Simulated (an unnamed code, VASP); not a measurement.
One calculation of Se, two programs

```
CELL_PARAMETERS angstrom
2.69356 0.00000 0.00000
0.00000 2.69356 0.00000
0.00000 0.00000 2.69356
ATOMIC_POSITIONS crystal
Se 0.00000 0.00000 0.00000
```

Alike in both runs: task single point; functional LDA; k mesh 13 × 13 × 13; occupations fermi-dirac, width 0.1 eV; no spin polarisation.

|  | VASP | unnamed code |
| --- | --- | --- |
| version | VASP 6.6.1 | unnamed code |
| potentials or method | VASP PAW LDA potentials, release 64 (Se), cutoff 520 eV | plane waves (420 eV) with PAW, scalar-relativistic |
| valence electrons in the cell | 6 | 16 |

|  | VASP | unnamed code | unnamed code less VASP |
| --- | --- | --- | --- |
| pressure (GPa) | 8.9 | 8.6 | -0.31 |

LDA's correlation is that of Perdew and Zunger in VASP and of Perdew and Wang (1992) in the unnamed code. VASP's potentials hold 6 valence electrons a cell and the unnamed code's 16, so a difference there can come from the potentials and not from the codes.
